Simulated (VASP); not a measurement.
Input of a VASP 6.6.1 run:

The input INCAR:

```
PREC = Accurate
ENCUT = 600
EDIFF = 1E-6
ISMEAR = 0
SIGMA = 0.1
LREAL = False
LASPH = True
NELM = 100
ALGO = Normal
ISIF = 3
LWAVE = False
LCHARG = False
GGA = PE
IBRION = 2
NSW = 80
EDIFFG = -0.01
```

File KPOINTS:

```
regular mesh
0
Gamma
  18 18 10
```

The input POSCAR:

```
Mn
1.0
    2.4788850882      0.0000000000      0.0000000000
   -1.2394425441      2.1467774594      0.0000000000
    0.0000000000      0.0000000000      4.0258389932
Mn
2
Direct
    0.3333333333      0.6666666667      0.2500000000
    0.6666666667      0.3333333333      0.7500000000
```

Potentials or basis: VASP PAW PBE potentials, release 64 (Mn_pv).

Run with:

```console
$ cat potpaw_PBE.64/Mn_pv/POTCAR > POTCAR
$ mpirun -np 1 vasp_std > vasp.out
```

**Question.** Predict the space group after relaxing (to 0.1 Å).

**Answer.** P6_3/mmc (No. 194).

**Question.** What does it give for the relaxed cell?

**Answer.** a = 2.481 Å, b = 2.481 Å, c = 4.014 Å, α = 90.00°, β = 90.00°, γ = 120.00°.

Step by step:
```
step  energy change (eV)  largest force (eV/Å)  pressure (GPa)  volume (Å³)
   1              0.0000                0.0000           -0.27        21.42
   2             -0.0002                0.0000            0.28        21.37
   3             -0.0002                0.0000            0.22        21.38
   4             -0.0002                0.0000           -0.47        21.42
   5             -0.0003                0.0000            0.07        21.40
```

Caveat: the run has no spin polarisation. Spin polarisation is off, so any magnetic state and its effect on volume and gap are missing.

Time and hardware: the PBE cell relaxation behind this (2 atoms in its input) needed 4.2 min on one MPI rank of virtual AMD Turin. The host was shared with other jobs.
